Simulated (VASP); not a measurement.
## MoW2C4: single point with PBE

Crystal: MoW2C4.

```xyz
7
Lattice="-2.1392 2.1392 4.2567 2.1392 -2.1392 4.2567 2.1392 2.1392 -4.2567" Properties=species:S:1:pos:R:3 pbc="T T T"
Mo    0.0000    0.0000    0.0000
W     2.1392    0.0000    2.1283
W     0.0000    2.1392    2.1283
C     0.0000    0.0000    6.2929
C     0.0000    0.0000    2.2205
C     2.1392    0.0000    0.0000
C     0.0000    2.1392    0.0000
```

The cell was generated, and may not be a known phase.

| Item | Value |
| --- | --- |
| Program | VASP 6.6.1 |
| Task | single point |
| Functional | PBE |
| Potentials or basis | VASP PAW PBE potentials, release 64 (Mo_sv, W_sv, C) |
| Cutoff | 600 eV |
| k mesh | 6 × 6 × 6 |
| Occupations | gaussian, width 0.1 eV |
| Spin | collinear spin |
| Starting moments | [1.0, 0.0, 0.0, 0.0, 0.0, 0.0, 0.0] μB |

| Quantity | Value |
| --- | --- |
| Pressure | 0.0 GPa |
| Largest force | 0.045 eV/Å |
| Band gap on the k mesh | zero (filled and empty bands overlap) |
| Net moment | 0.00 μB per cell |
| Valence electrons inside the program's atomic spheres | Mo 12.54; W 12.12; C 2.42, 2.35 (each value once) |

Forces on the atoms (eV/Å):
```
Mo   0.000  0.000  0.000
W    0.000  0.000  0.000
W    0.000  0.000  0.000
C    0.000  0.000  0.045
C    0.000  0.000 -0.045
C    0.000  0.000  0.000
C    0.000  0.000  0.000
```

Stress tensor (GPa, compression positive):
```
 0.08  0.00  0.00
 0.00  0.08  0.00
 0.00  0.00 -0.05
```

Levels at points of the mesh, in eV from the Fermi level:
Spin up:
```
           k point  band 27  band 28  band 29  band 30  band 31  band 32
(0.00, 0.00, 0.00)    -0.98    -0.98    -0.31     0.55     0.71     0.83
(0.50, 0.00, 0.00)    -2.80    -1.02     0.48     1.13     1.21     1.39
(0.50, 0.50, 0.00)    -2.61    -0.17     0.64     1.05     2.38     2.53
(0.50, 0.50, 0.50)    -1.21    -1.01    -0.93    -0.73    -0.72    -0.72
```
Spin down:
| k point | band 26 | band 27 | band 28 | band 29 | band 30 | band 31 | band 32 | band 33 |
| --- | --- | --- | --- | --- | --- | --- | --- | --- |
| (0.00, 0.00, 0.00) | -1.06 | -0.98 | -0.98 | -0.31 | 0.55 | 0.71 | 0.83 | 0.83 |
| (0.50, 0.00, 0.00) | -3.09 | -2.80 | -1.02 | 0.48 | 1.13 | 1.21 | 1.39 | 1.82 |
| (0.50, 0.50, 0.00) | -3.31 | -2.61 | -0.17 | 0.64 | 1.05 | 2.38 | 2.53 | 2.66 |
| (0.50, 0.50, 0.50) | -1.21 | -1.21 | -1.01 | -0.93 | -0.73 | -0.72 | -0.72 | 0.69 |

Run time: 6.6 min on 1 thread of Oxide Virtual Turin-like Processor (shared host), peak memory 0.4 GiB.

Caveat: spin-orbit coupling is left out, which moves the levels of the heavy elements.
